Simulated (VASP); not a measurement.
# CO2 (P4_2/mnm) in VASP: notebook

CO2 is run at these levels: PBEsol; tasks: single point, relaxation of cell and atoms.

All numbers are computed with VASP 6.6.1; they aren't measurements. Logs are shortened: lines on timing, memory, paths and dates and some standing lists are left out, and cuts for length are marked.

## 1. The cell of the first run

Symmetry: P4_2/mnm, No. 136, tetragonal system. The conventional cell has a = 5.088 Å, b = 5.088 Å, c = 2.147 Å, α = 90.00°, β = 90.00°, γ = 90.00°. Within 2.0 Å of C (site symmetry mmm) lie 4 O at 1.47 Å. O (site symmetry m2m) has 2 C at 1.47 Å and 1 O at 2.00 Å within 2.0 Å.

## 2. Single point, PBEsol

INCAR

```
SYSTEM = CO2
PREC = Accurate ; ENCUT = 600
EDIFF = 1E-6 ; ISMEAR = 0
SIGMA = 0.02 ; LREAL = .FALSE.
LASPH = .TRUE. ; NELM = 120
ALGO = Normal ; ISIF = 2
LWAVE = .FALSE. ; LCHARG = .FALSE.
GGA = PS ; NBANDS = 25
GGA_COMPAT = .FALSE.
```

KPOINTS

```
Automatic mesh
0
G
  5 5 10
  0 0 0
```

POSCAR

```
CO2
1.0
    5.0877305430      0.0000000000      0.0000000000
    0.0000000000      5.0877305430      0.0000000000
    0.0000000000      0.0000000000      2.1469408534
C O
2 4
Direct
    0.0000000000      0.0000000000      0.0000000000
    0.5000000000      0.5000000000      0.5000000000
    0.3611426083      0.3611426083      0.0000000000
    0.1388573917      0.8611426083      0.5000000000
    0.6388573917      0.6388573917      0.0000000000
    0.8611426083      0.1388573917      0.5000000000
```

Potentials or basis: VASP PAW PBE potentials, release 64 (C, O).

On the command line:

```sh
$ cat potpaw_PBE.64/C/POTCAR potpaw_PBE.64/O/POTCAR > POTCAR
$ mpirun -np 1 vasp_std > vasp.out
```

OUTCAR:

```text
SYSTEM = CO2
   PREC = Accurate
   ENCUT = 600
   EDIFF = 1E-6
   ISMEAR = 0
   LREAL = .FALSE.
   LASPH = .TRUE.
   NELM = 120
   ISIF = 2
   GGA = PS

 ion  position               nearest neighbor table
   1  0.000  0.000  0.000-   4 1.47   6 1.47   4 1.47   6 1.47
   2  0.500  0.500  0.500-   3 1.47   5 1.47   3 1.47   5 1.47
   3  0.361  0.361  0.000-   2 1.47   2 1.47
   4  0.139  0.861  0.500-   1 1.47   1 1.47
   5  0.639  0.639  0.000-   2 1.47   2 1.47
   6  0.861  0.139  0.500-   1 1.47   1 1.47

  LATTYP: Found a simple tetragonal cell.
 ALAT       =     5.0877305430
 C/A-ratio  =     0.4219839937

  Lattice vectors:

 A1 = (   5.0877305430,   0.0000000000,   0.0000000000)
 A2 = (   0.0000000000,   5.0877305430,   0.0000000000)
 A3 = (   0.0000000000,   0.0000000000,   2.1469408534)

Analysis of symmetry for initial positions (statically):
=====================================================================
 Subroutine PRICEL returns:
 Original cell was already a primitive cell.

 Routine SETGRP: Setting up the symmetry group for a
 simple tetragonal supercell.

 Subroutine GETGRP returns: Found 16 space group operations
 (whereof  8 operations were pure point group operations)
 out of a pool of 16 trial point group operations.

The static configuration has the point symmetry D_2h.
 The point group associated with its full space group is D_4h.

Analysis of symmetry for dynamics (positions and initial velocities):
=====================================================================
 Subroutine PRICEL returns:
 Original cell was already a primitive cell.

 Routine SETGRP: Setting up the symmetry group for a
 simple tetragonal supercell.

 Subroutine GETGRP returns: Found 16 space group operations
 (whereof  8 operations were pure point group operations)
 out of a pool of 16 trial point group operations.

The dynamic configuration has the point symmetry D_2h.
 The point group associated with its full space group is D_4h.

 Subroutine INISYM returns: Found 16 space group operations
 (whereof  8 operations are pure point group operations),
 and found     1 'primitive' translations

----------------------------------------------------------------------------------------

[... 92 lines left out ...]
   ISTART =      0    job   : 0-new  1-cont  2-samecut
   ICHARG =      2    charge: 1-file 2-atom 10-const
   ISPIN  =      1    spin polarized calculation?
   LNONCOLLINEAR =      F non collinear calculations
   LSORBIT =      F    spin-orbit coupling
   LASPH  =      T    aspherical Exc in radial PAW
   ENCUT  =  600.0 eV  44.10 Ry    6.64 a.u.  10.16 10.16  4.29*2*pi/ulx,y,z
   NELM   =    120;   NELMIN=  2; NELMDL= -5     # of ELM steps
   EDIFF  = 0.1E-05   stopping-criterion for ELM
   LREAL  =      F    real-space projection
[... 7 lines left out ...]
   TEBEG  =    0.0;   TEEND  =   0.0 temperature during run
   PSTRESS=    0.0 pullay stress
   NELECT =      32.0000    total number of electrons
   NUPDOWN=      -1.0000    fix difference up-down
   EMIN   =  10.00;   EMAX   =-10.00  energy-range for DOS
   EFERMI =   0.00;   METHOD = LEGACY
   ISMEAR =     0;   SIGMA  =   0.02  broadening in eV -4-tet -1-fermi 0-gaus
   EFERMI_NEDOS =   21; number of points for ismear=-14 and -15
   IALGO  =     38    algorithm
   IMIX   =      4    mixing-type and parameters
     AMIX     =   0.40;   BMIX     =  1.00
     AMIX_MAG =   1.60;   BMIX_MAG =  1.00
  volume/ion in A,a.u.               =       9.26        62.50
  Fermi-wavevector in a.u.,A,eV,Ry     =   1.361974  2.573757 25.238432  1.854972
  Thomas-Fermi vector in A             =   2.488504
   LORBIT       =      0    0 simple, 1 ext, 2 COOP (PROOUT), +10 PAW based schemes
   GGA     = PS    functional components
   LHFCALC =     F    Hartree Fock is set to
   AEXX    =    0.0000 exact exchange contribution
   IVDW    =     0    specifies the selected vdW correction
   LEPSILON=     F    determine dielectric tensor
   LRPA    =     F    only Hartree local field effects (RPA)
 non-spin polarized calculation
 Gauss-broadening in eV      SIGMA  =   0.02
  energy-cutoff  :      600.00
  volume of cell :       55.57
 maximum number of plane-waves:      1896
 NGX is ok and might be reduce to    42

 number of electron      32.0000007 magnetization

 Free energy of the ion-electron system (eV)
  ---------------------------------------------------
  ext. energy  EPLUGINS =         0.00000000
  ---------------------------------------------------
  free energy    TOTEN  =       -39.85721237 eV

  energy without entropy =      -39.85721237  energy(sigma->0) =      -39.85721237

 E-fermi :   1.6060     XC(G=0): -10.3581

 val. band max:        1.5045705999   @ k =   0.2000   0.2000   0.0000
 cond. band min:       2.2047125146   @ k =   0.2000   0.2000   0.5000
 fundamental gap:      0.7001419147
 Fermi energy:         1.6059578778

 k-point     1 :       0.0000    0.0000    0.0000
  band No.  band energies     occupation
      1     -22.7012      2.00000
      2     -22.2682      2.00000
      3     -18.2733      2.00000
      4     -18.2733      2.00000
      5      -6.5167      2.00000
      6      -5.8361      2.00000
[... 661 lines left out ...]
     24      14.7189      0.00000
     25      14.8799      0.00000

 [... further k-points ...]

------------------------ aborting loop because EDIFF is reached ----------------------------------------

  FORCE on cell =-STRESS in cart. coord.  units (eV):
  Direction    XX          YY          ZZ          XY          YZ          ZX
  --------------------------------------------------------------------------------------
  -------------------------------------------------------------------------------------
  Total       -0.5461678     -0.5461678     -1.0880000     -0.0000000      0.0000000      0.0000000
  in kB      -15.7459324    -15.7459324    -31.3668706     -0.0000000      0.0000000      0.0000000
  external PRESSURE =     -20.9529118 kB  Pullay stress =       0.0000000 kB

 VOLUME and BASIS-vectors are now :
 -----------------------------------------------------------------------------
  energy-cutoff  :      600.00
  volume of cell :       55.57
      direct lattice vectors                 reciprocal lattice vectors
     5.087730543  0.000000000  0.000000000     0.196551290  0.000000000  0.000000000
     0.000000000  5.087730543  0.000000000     0.000000000  0.196551290  0.000000000
     0.000000000  0.000000000  2.146940853     0.000000000  0.000000000  0.465779017

 POSITION                                       TOTAL-FORCE (eV/Angst)
 -----------------------------------------------------------------------------------
      0.00000      0.00000      0.00000        -0.000000      0.000000     -0.000000
      2.54387      2.54387      1.07347        -0.000000      0.000000     -0.000000
      1.83740      1.83740      0.00000         0.077391      0.077391      0.000000
      0.70647      4.38126      1.07347        -0.077391      0.077391     -0.000000
      3.25033      3.25033      0.00000        -0.077391     -0.077391     -0.000000
      4.38126      0.70647      1.07347         0.077391     -0.077391     -0.000000
 -----------------------------------------------------------------------------------
    total drift:                                0.000000      0.000000     -0.000000

  FREE ENERGIE OF THE ION-ELECTRON SYSTEM (eV)
  ---------------------------------------------------
  free  energy   TOTEN  =       -39.8572123719 eV

  energy  without entropy=      -39.8572123719  energy(sigma->0) =      -39.85721237
```

Wall time 46 s (1 thread of Intel Xeon (Emerald Rapids), shared host); peak memory 0.19 GiB.

What came out:

```yaml
Free_energy: -39.8572 eV
Pressure: -2.1 GPa
Largest_force: 0.109 eV/Å
Band_gap_on_the_k_mesh: 0.70 eV (least direct gap 1.14 eV)
```

Forces on the atoms (eV/Å):
```
C    0.000  0.000  0.000
C    0.000  0.000  0.000
O    0.077  0.077  0.000
O   -0.077  0.077  0.000
O   -0.077 -0.077  0.000
O    0.077 -0.077  0.000
```

Caveat: semilocal functionals underestimate gaps, and a narrow one can read as zero; the PAW data sets were made with another functional, which shifts forces and pressure a little. A k mesh can miss the band edges.

(Continued in part 2 of 2.)
